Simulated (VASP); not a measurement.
# GaN in VASP: notebook

Aim: see how the results for GaN move with the level of theory and the settings. Levels: PBE, r2SCAN. Tasks: single point.

Everything below comes from runs of VASP 6.6.1. Logs are shortened: lines on timing, memory, paths and dates and some standing lists are left out, and cuts for length are marked.

### Step 1. The cell of the first run

The cell holds a slab with vacuum, 2 atoms: a = 3.181 Å, b = 3.181 Å, c = 24.600 Å, α = 90.00°, β = 90.00°, γ = 120.00°.

### Step 2. Single point, PBE

INCAR reads:

```
SYSTEM = GaN
PREC = Accurate
ENCUT = 520
EDIFF = 1E-6
ISMEAR = -1
SIGMA = 0.02
LREAL = .False.
LASPH = .True.
NELM = 120
ALGO = Normal
ISIF = 2
LWAVE = .False.
LCHARG = .False.
LDIPOL = .True.
IDIPOL = 3
DIPOL = 0.5 0.5 0.333
GGA = PE
NBANDS = 16
GGA_COMPAT = .False.
NELMDL = -8
```

KPOINTS reads:

```
Automatic mesh
0
Gamma
  12 12 1
  0 0 0
```

POSCAR reads:

```
GaN
1.0
    3.1806379023      0.0000000000      0.0000000000
   -1.5903189512      2.7545132237      0.0000000000
    0.0000000000      0.0000000000     24.6000000000
Ga N
1 1
Direct
    0.3333333333      0.6666666667      0.3333333333
    0.6666666667      0.3333333333      0.3333333333
```

Potentials or basis: VASP PAW PBE potentials, release 64 (Ga_d, N).

Run with:

```console
$ cat potpaw_PBE.64/Ga_d/POTCAR potpaw_PBE.64/N/POTCAR > POTCAR
$ mpirun -np 1 vasp_std > vasp.out
```

OUTCAR:

```text
SYSTEM = GaN
   PREC = Accurate
   ENCUT = 520
   EDIFF = 1E-6
   ISMEAR = -1
   LREAL = .False.
   LASPH = .True.
   NELM = 120
   ISIF = 2
   GGA = PE
   NELMDL = -8

 ion  position               nearest neighbor table
   1  0.333  0.667  0.333-   2 1.84   2 1.84   2 1.84
   2  0.667  0.333  0.333-   1 1.84   1 1.84   1 1.84

  LATTYP: Found a hexagonal cell.
 ALAT       =     3.1806379023
 C/A-ratio  =     7.7342975704

  Lattice vectors:

 A1 = (   3.1806379023,   0.0000000000,   0.0000000000)
 A2 = (  -1.5903189512,   2.7545132237,   0.0000000000)
 A3 = (   0.0000000000,   0.0000000000,  24.6000000000)

Analysis of symmetry for initial positions (statically):
=====================================================================
 Subroutine PRICEL returns:
 Original cell was already a primitive cell.

 Routine SETGRP: Setting up the symmetry group for a
 hexagonal supercell.

 Subroutine GETGRP returns: Found 12 space group operations
 (whereof  6 operations were pure point group operations)
 out of a pool of 24 trial point group operations.

The static configuration has the point symmetry C_3v.
 The point group associated with its full space group is D_3h.

Analysis of symmetry for dynamics (positions and initial velocities):
=====================================================================
 Subroutine PRICEL returns:
 Original cell was already a primitive cell.

 Routine SETGRP: Setting up the symmetry group for a
 hexagonal supercell.

 Subroutine GETGRP returns: Found 12 space group operations
 (whereof  6 operations were pure point group operations)
 out of a pool of 24 trial point group operations.

The dynamic configuration has the point symmetry C_3v.
 The point group associated with its full space group is D_3h.

 Subroutine INISYM returns: Found 12 space group operations
 (whereof  6 operations are pure point group operations),
 and found     1 'primitive' translations

----------------------------------------------------------------------------------------

                                     Primitive cell

  volume of cell :     215.5233

  direct lattice vectors                    reciprocal lattice vectors
     3.180637902  0.000000000  0.000000000     0.314402340  0.181520276  0.000000000
    -1.590318951  2.754513224  0.000000000     0.000000000  0.363040552  0.000000000
     0.000000000  0.000000000 24.600000000     0.000000000  0.000000000  0.040650407

  length of vectors
     3.180637902  3.180637902 24.600000000     0.363040552  0.363040552  0.040650407

  position of ions in fractional coordinates (direct lattice)
     0.333333333  0.666666667  0.333333333
     0.666666667  0.333333333  0.333333333

  ion indices of the primitive-cell ions
   primitive index   ion index
                 1           1
                 2           2

----------------------------------------------------------------------------------------

 KPOINTS: Automatic mesh

Automatic generation of k-mesh.
 Grid dimensions read from file:
 generate k-points for:   12   12    1

 Generating k-lattice:

  Cartesian coordinates                     Fractional coordinates (reciprocal lattice)
     0.026200195  0.015126690  0.000000000     0.083333333 -0.000000000  0.000000000
     0.000000000  0.030253379  0.000000000     0.000000000  0.083333333  0.000000000
     0.000000000  0.000000000  0.040650407     0.000000000  0.000000000  1.000000000

  Length of vectors
     0.030253379  0.030253379  0.040650407

  Shift w.r.t. Gamma in fractional coordinates (k-lattice)
     0.000000000  0.000000000  0.000000000

 Subroutine IBZKPT returns following result:
 ===========================================

 Found     19 irreducible k-points:

 Following reciprocal coordinates:
            Coordinates               Weight
  0.000000  0.000000  0.000000      1.000000
  0.083333  0.000000  0.000000      6.000000
  0.166667  0.000000  0.000000      6.000000
  0.250000  0.000000  0.000000      6.000000
  0.333333  0.000000  0.000000      6.000000
  0.416667  0.000000  0.000000      6.000000
[... 11 lines left out ...]
  0.333333  0.250000  0.000000     12.000000
  0.333333  0.333333  0.000000      2.000000
   k-points           NKPTS =     19   k-points in BZ     NKDIM =     19   number of bands    NBANDS=     16
   number of dos      NEDOS =    301   number of ions     NIONS =      2
   total plane-waves  NPLWV = 110592
   dimension x,y,z NGX =    24 NGY =   24 NGZ =  192
   dimension x,y,z NGXF=    48 NGYF=   48 NGZF=  384
   ions per type =               1   1
   NGX,Y,Z   is equivalent  to a cutoff of  12.54, 12.54, 12.98 a.u.
   NGXF,Y,Z  is equivalent  to a cutoff of  25.09, 25.09, 25.95 a.u.
 SYSTEM =  GaN
   PREC   = accura    normal or accurate (medium, high low for compatibility)
   ISTART =      0    job   : 0-new  1-cont  2-samecut
   ICHARG =      2    charge: 1-file 2-atom 10-const
   ISPIN  =      1    spin polarized calculation?
   LNONCOLLINEAR =      F non collinear calculations
   LSORBIT =      F    spin-orbit coupling
   LASPH  =      T    aspherical Exc in radial PAW
   ENCUT  =  520.0 eV  38.22 Ry    6.18 a.u.   5.91  5.91 45.74*2*pi/ulx,y,z
   NELM   =    120;   NELMIN=  2; NELMDL= -8     # of ELM steps
   EDIFF  = 0.1E-05   stopping-criterion for ELM
   LREAL  =      F    real-space projection
   EDIFFG = 0.1E-04   stopping-criterion for IOM
   NSW    =      0    number of steps for IOM
   IBRION =     -1    ionic relax: 0-MD 1-quasi-New 2-CG
   NFREE  =      0    steps in history (QN), initial steepest desc. (CG)
   ISIF   =      2    stress and relaxation
   ISYM   =      2    0-nonsym 1-usesym 2-fastsym
   POTIM  = 0.5000    time-step for ionic-motion
   TEBEG  =    0.0;   TEEND  =   0.0 temperature during run
   PSTRESS=    0.0 pullay stress
   NELECT =      18.0000    total number of electrons
   NUPDOWN=      -1.0000    fix difference up-down
   EMIN   =  10.00;   EMAX   =-10.00  energy-range for DOS
   EFERMI =   0.00;   METHOD = LEGACY
   ISMEAR =    -1;   SIGMA  =   0.02  broadening in eV -4-tet -1-fermi 0-gaus
   EFERMI_NEDOS =   21; number of points for ismear=-14 and -15
   IALGO  =     38    algorithm
   IMIX   =      4    mixing-type and parameters
     AMIX     =   0.40;   BMIX     =  1.00
     AMIX_MAG =   1.60;   BMIX_MAG =  1.00
  volume/ion in A,a.u.               =     107.76       727.21
  Fermi-wavevector in a.u.,A,eV,Ry     =   0.715595  1.352279  6.967229  0.512077
  Thomas-Fermi vector in A             =   1.803797
   LORBIT       =      0    0 simple, 1 ext, 2 COOP (PROOUT), +10 PAW based schemes
   GGA     = PE    functional components
   LHFCALC =     F    Hartree Fock is set to
   AEXX    =    0.0000 exact exchange contribution
   IVDW    =     0    specifies the selected vdW correction
   LEPSILON=     F    determine dielectric tensor
   LRPA    =     F    only Hartree local field effects (RPA)
 non-spin polarized calculation
  energy-cutoff  :      520.00
  volume of cell :      215.52
 maximum number of plane-waves:      5846
 NGX is ok and might be reduce to    24
   NGX = 11   NGY = 11   NGZ = 91

 dipolmoment           0.000000      0.000000     -0.000000 electrons x Angstroem

 number of electron      18.0000009 magnetization

 dipolmoment           0.000000      0.000000      0.000002 electrons x Angstroem

 Free energy of the ion-electron system (eV)
  ---------------------------------------------------
  ext. energy  EPLUGINS =         0.00000000
  ---------------------------------------------------
  free energy    TOTEN  =       -11.44482487 eV

  energy without entropy =      -11.44482487  energy(sigma->0) =      -11.44482487

 E-fermi :  -3.7929     XC(G=0):  -1.8012

 val. band max:       -4.2050919374   @ k =   0.3333   0.3333   0.0000
 cond. band min:      -1.8775395641   @ k =   0.0000   0.0000   0.0000
 fundamental gap:      2.3275523733
 Fermi energy:        -3.7928530419

 k-point     1 :       0.0000    0.0000    0.0000
  band No.  band energies     occupation
      1     -19.5848      2.00000
      2     -17.5334      2.00000
      3     -17.5334      2.00000
      4     -17.2567      2.00000
      5     -17.2567      2.00000
      6     -16.6029      2.00000
[... 8 lines left out ...]
     15       2.3617      0.00000
     16       2.6757      0.00000

 k-point     2 :       0.0833    0.0000    0.0000
  band No.  band energies     occupation
      1     -19.5286      2.00000
      2     -17.5365      2.00000
      3     -17.5122      2.00000
      4     -17.2661      2.00000
      5     -17.2580      2.00000
      6     -16.5667      2.00000
[... 8 lines left out ...]
     15       2.5186      0.00000
     16       2.7657      0.00000

 k-point     3 :       0.1667    0.0000    0.0000
  band No.  band energies     occupation
      1     -19.3789      2.00000
      2     -17.5378      2.00000
      3     -17.4536      2.00000
      4     -17.2913      2.00000
      5     -17.2617      2.00000
      6     -16.4524      2.00000
[... 8 lines left out ...]
     15       2.9649      0.00000
     16       3.0168      0.00000

 k-point     4 :       0.2500    0.0000    0.0000
  band No.  band energies     occupation
      1     -19.1889      2.00000
      2     -17.5218      2.00000
      3     -17.3711      2.00000
      4     -17.3250      2.00000
      5     -17.2667      2.00000
      6     -16.2431      2.00000
[... 8 lines left out ...]
     15       3.4260      0.00000
     16       3.5837      0.00000
[... 229 lines left out ...]
 k-point    17 :       0.2500    0.2500    0.0000
  band No.  band energies     occupation
      1     -18.8696      2.00000
      2     -17.4988      2.00000
      3     -17.3692      2.00000
      4     -17.2971      2.00000
      5     -17.2182      2.00000
      6     -15.4031      2.00000
[... 8 lines left out ...]
     15       5.3295      0.00000
     16       5.3566      0.00000

 k-point    18 :       0.3333    0.2500    0.0000
  band No.  band energies     occupation
      1     -18.8209      2.00000
      2     -17.4876      2.00000
      3     -17.3733      2.00000
      4     -17.3062      2.00000
      5     -17.2051      2.00000
      6     -15.1410      2.00000
[... 8 lines left out ...]
     15       6.2390      0.00000
     16       6.3601      0.00000

 k-point    19 :       0.3333    0.3333    0.0000
  band No.  band energies     occupation
      1     -18.8003      2.00000
      2     -17.4900      2.00000
      3     -17.3706      2.00000
      4     -17.3138      2.00000
      5     -17.2046      2.00000
      6     -15.0322      2.00000
[... 8 lines left out ...]
     15       7.0270      0.00000
     16       7.4381      0.00000

------------------------ aborting loop because EDIFF is reached ----------------------------------------

 vacuum level on the upper side and lower side of the slab       (xc-potential included)        -0.008        -0.008

  FORCE on cell =-STRESS in cart. coord.  units (eV):
  Direction    XX          YY          ZZ          XY          YZ          ZX
  --------------------------------------------------------------------------------------
  -------------------------------------------------------------------------------------
  Total        1.0436753      1.0436753     -0.0135659     -0.0000000      0.0000000      0.0000000
  in kB        7.7585718      7.7585718     -0.1008471     -0.0000000      0.0000000      0.0000000
  external PRESSURE =       5.1387655 kB  Pullay stress =       0.0000000 kB

 VOLUME and BASIS-vectors are now :
 -----------------------------------------------------------------------------
  energy-cutoff  :      520.00
  volume of cell :      215.52
      direct lattice vectors                 reciprocal lattice vectors
     3.180637902  0.000000000  0.000000000     0.314402340  0.181520276  0.000000000
    -1.590318951  2.754513224  0.000000000     0.000000000  0.363040552  0.000000000
     0.000000000  0.000000000 24.600000000     0.000000000  0.000000000  0.040650407

 POSITION                                       TOTAL-FORCE (eV/Angst)
 -----------------------------------------------------------------------------------
     -0.00000      1.83634      8.20000        -0.000000      0.000000     -0.000000
      1.59032      0.91817      8.20000         0.000000     -0.000000      0.000000
 -----------------------------------------------------------------------------------
    total drift:                                0.000006     -0.000003      0.000033

  FREE ENERGIE OF THE ION-ELECTRON SYSTEM (eV)
  ---------------------------------------------------
  free  energy   TOTEN  =       -11.4448248726 eV

  energy  without entropy=      -11.4448248726  energy(sigma->0) =      -11.44482487

 vacuum level on the upper side and lower side of the slab         1.072         1.072
```

Run time: 2.4 min. Hardware: 1 thread of Intel Xeon (Emerald Rapids), shared host; peak memory 0.32 GiB.

What came out:

| Property | Result |
| --- | --- |
| Free energy | -11.4448 eV |
| Band gap on the k mesh | 2.33 eV (least direct gap 2.56 eV) |

### Step 3. Single point, r2SCAN (strain -3.0%)

POSCAR reads:

```
GaN
1.0
    3.0852187653      0.0000000000      0.0000000000
   -1.5426093826      2.6718778270      0.0000000000
    0.0000000000      0.0000000000     24.6000000000
Ga N
1 1
Direct
    0.3333333333      0.6666666667      0.3333333333
    0.6666666667      0.3333333333      0.3333333333
```

INCAR.step1 reads:

```
ALGO = Normal
DIPOL = 0.5 0.5 0.333
EDIFF = 1E-5
ENCUT = 580
GGA = PE
GGA_COMPAT = F
IDIPOL = 3
ISMEAR = 0
LASPH = T
LCHARG = F
LDIPOL = T
LREAL = F
LWAVE = T
NBANDS = 16
NELM = 120
NELMDL = -8
PREC = Accurate
SIGMA = 0.01
```

INCAR.step2 reads:

```
ALGO = Normal
DIPOL = 0.5 0.5 0.333
EDIFF = 1E-6
ENCUT = 580
GGA_COMPAT = F
IDIPOL = 3
ISIF = 2
ISMEAR = 0
ISTART = 1
LASPH = T
LCHARG = F
LDIPOL = T
LMIXTAU = T
LREAL = F
LWAVE = F
METAGGA = R2SCAN
NBANDS = 16
NELM = 120
PREC = Accurate
SIGMA = 0.01
```

KPOINTS reads:

```
k-points
0
Gamma
  12 12 1
```

Potentials or basis: VASP PAW PBE potentials, release 64 (Ga_d, N).

Run with:

```console
$ cat potpaw_PBE.64/Ga_d/POTCAR potpaw_PBE.64/N/POTCAR > POTCAR
$ cp INCAR.step1 INCAR
$ mpirun -np 1 vasp_std > vasp.out
$ cp INCAR.step2 INCAR
$ mpirun -np 1 vasp_std > vasp.out
```

It took 6.4 min on 1 thread of Intel Xeon 8481C, shared host; peak memory 0.41 GiB.

Results (log left out):

```yaml
Free_energy: -20.8410 eV
Band_gap_on_the_k_mesh: 3.12 eV
```

Levels at points of the mesh, in eV from the valence-band top:
```
           k point  band 5  band 6  band 7  band 8  band 9  band 10  band 11  band 12  band 13  band 14
(0.00, 0.00, 0.00)  -13.21  -12.65   -3.13    0.00    0.00     3.12     5.21     5.44     5.91     6.00
(0.50, 0.00, 0.00)  -13.22  -11.54   -6.48   -2.20   -0.50     5.42     6.58     9.24    10.15    10.41
```

Caveat: the cell differs from its parent crystal (strain -3.0%); the PAW data sets were made with another functional, which shifts forces and pressure a little.
